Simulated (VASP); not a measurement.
Wanted: the native input for a VASP 6.6.1 run.

* Task: single point
* Functional: LDA
* Potentials or basis: VASP PAW LDA potentials, release 64 (Ga_d, P)
* Cutoff: 500 eV
* k mesh: 8 × 8 × 8
* Occupations: gaussian, width 0.01 eV
* Spin: no spin polarisation
* Dipole correction: no
* Further INCAR settings: ALGO = Normal; EDIFF = 1e-06; NBANDS = 16

The structure of GaP lies in POSCAR:

```
GaP
1.0
    0.0000000000      2.6821883375      2.6821883375
    2.6821883375      0.0000000000      2.6821883375
    2.6821883375      2.6821883375      0.0000000000
Ga P
1 1
Direct
    0.0000000000      0.0000000000      0.0000000000
    0.7500000000      0.7500000000      0.7500000000
```

The input as run:

INCAR

```
SYSTEM = GaP
ALGO = Normal ; EDIFF = 1E-6
ENCUT = 500 ; GGA = CA
GGA_COMPAT = .False. ; ISIF = 2
ISMEAR = 0 ; LASPH = .True.
LCHARG = .True. ; LELF = .True.
LREAL = .False. ; LVHAR = .True.
LWAVE = .False. ; NBANDS = 16
NELM = 120 ; PREC = Accurate
SIGMA = 0.01
```

KPOINTS

```
k-points
0
Gamma
  8 8 8
  0 0 0
```

Potentials or basis: VASP PAW LDA potentials, release 64 (Ga_d, P).

Command:

```console
$ cat potpaw_LDA.64/Ga_d/POTCAR potpaw_LDA.64/P/POTCAR > POTCAR
$ mpirun -np 1 vasp_std > vasp.out
```

Results of the run:

```yaml
Pressure: 1.5 GPa
Band_gap_on_the_k_mesh: 1.40 eV (least direct gap 2.04 eV)
```

Run time: 12 s on 1 thread of Intel Xeon 8481C, with other jobs on the host, peak memory 0.14 GiB.
